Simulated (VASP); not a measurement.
A run of VASP 6.6.1:

INCAR

```
PREC     = Accurate       # precision mode
ENCUT    = 600            # plane-wave cutoff, eV
EDIFF    = 1E-6           # SCF threshold, eV
ISMEAR   = 0              # smearing method
SIGMA    = 0.15           # smearing width, eV
LREAL    = F              # projectors in reciprocal space
LASPH    = T              # aspherical terms in the spheres
NELM     = 200            # most SCF steps
ALGO     = Normal         # electronic algorithm
ISIF     = 2              # what is computed and relaxed
LWAVE    = F              # write WAVECAR
LCHARG   = F              # write CHGCAR
ISPIN    = 2              # spin polarisation
MAGMOM   = 4 4 1 1 0 0 0 0 # initial moments
LORBIT   = 11             # projections on sites
LMAXMIX  = 4              # l up to which the mixer works
GGA      = PE             # functional
NBANDS   = 51             # bands
GGA_COMPAT= F
```

KPOINTS

```
Automatic mesh
0
Gamma
  4 4 1
```

The input POSCAR:

```
MnRuN2
1.0
    2.9660598166      0.0000000000      0.0000000000
   -1.4830299083      2.5686831503      0.0000000000
    0.0000000000      0.0000000000      9.9778233941
Mn Ru N
2 2 4
Direct
    0.0000000000      0.0000000000      0.5000000000
    0.0000000000      0.0000000000      0.0000000000
    0.6666666667      0.3333333333      0.2500000000
    0.3333333333      0.6666666667      0.7500000000
    0.3333333333      0.6666666667      0.1169348888
    0.3333333333      0.6666666667      0.3830651112
    0.6666666667      0.3333333333      0.6169348888
    0.6666666667      0.3333333333      0.8830651112
```

Potentials or basis: VASP PAW PBE potentials, release 64 (Mn_pv, Ru_pv, N).

Command:

```bash
$ cat potpaw_PBE.64/Mn_pv/POTCAR potpaw_PBE.64/Ru_pv/POTCAR potpaw_PBE.64/N/POTCAR > POTCAR
$ mpirun -np 1 vasp_std > vasp.out
```

Hardware: 1 thread of Intel Xeon 8481C, with other jobs on the host.

Problem. How long does it take, and how much memory?

Solution. Wall time 91 s on 1 thread of Intel Xeon 8481C, on a shared host, peak memory 0.25 GiB. Counts: scf iterations 21, k points 4.
